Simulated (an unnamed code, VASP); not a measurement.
# One calculation of TiNi, two programs

```xyz
2
Lattice="3.0600 0.0000 0.0000 0.0000 3.0600 0.0000 0.0000 0.0000 3.0600" Properties=species:S:1:pos:R:3 pbc="T T T"
Ti    1.5300    1.5300    1.5300
Ni    0.0000    0.0000    0.0000
```

Change from the starting cell: equal strain along all axes, cell held, atoms relaxed: +3.0 %.

Alike in both runs: task single point; functional PBEsol; k mesh 18 × 18 × 18; occupations gaussian, width 0.1 eV; no spin polarisation.

|  | VASP | unnamed code |
| --- | --- | --- |
| version | VASP 6.6.1 | unnamed code |
| potentials or method | VASP PAW PBE potentials, release 64 (Ti_sv, Ni), cutoff 520 eV | scalar-relativistic, plane waves, PAW |
| valence electrons in the cell | 22 | 30 |

|  | VASP | unnamed code | unnamed code less VASP |
| --- | --- | --- | --- |
| gap on the k mesh at the Fermi level (eV) | none | none | - |
| pressure (GPa) | -13.0 | -13.0 | -0.04 |

VASP's potentials were made for PBE, not for PBEsol. A gap of «none» marks a metal or a gap that the smearing closes. VASP's potentials hold 22 valence electrons a cell and the unnamed code's 30, so a difference there can come from the potentials and not from the codes.

Run times:

|  | VASP | unnamed code |
| --- | --- | --- |
| wall time | not given | 3.2 s |
| run on | 1 core | 1 thread |
| processor | AMD EPYC 7R13 | Intel Xeon 6975P-C (Granite Rapids) |
| launch command | `mpirun -np 1 vasp_std > vasp.out` | `dft run input.yaml --threads 1 --pin off --max-ram 2560MiB --backend cpu --events-out ev --progress --plain --runs-dir out` |

Each run was timed once on a host shared with other jobs, which can slow it. A time includes anything else that the run computed. The unnamed code was a development build.
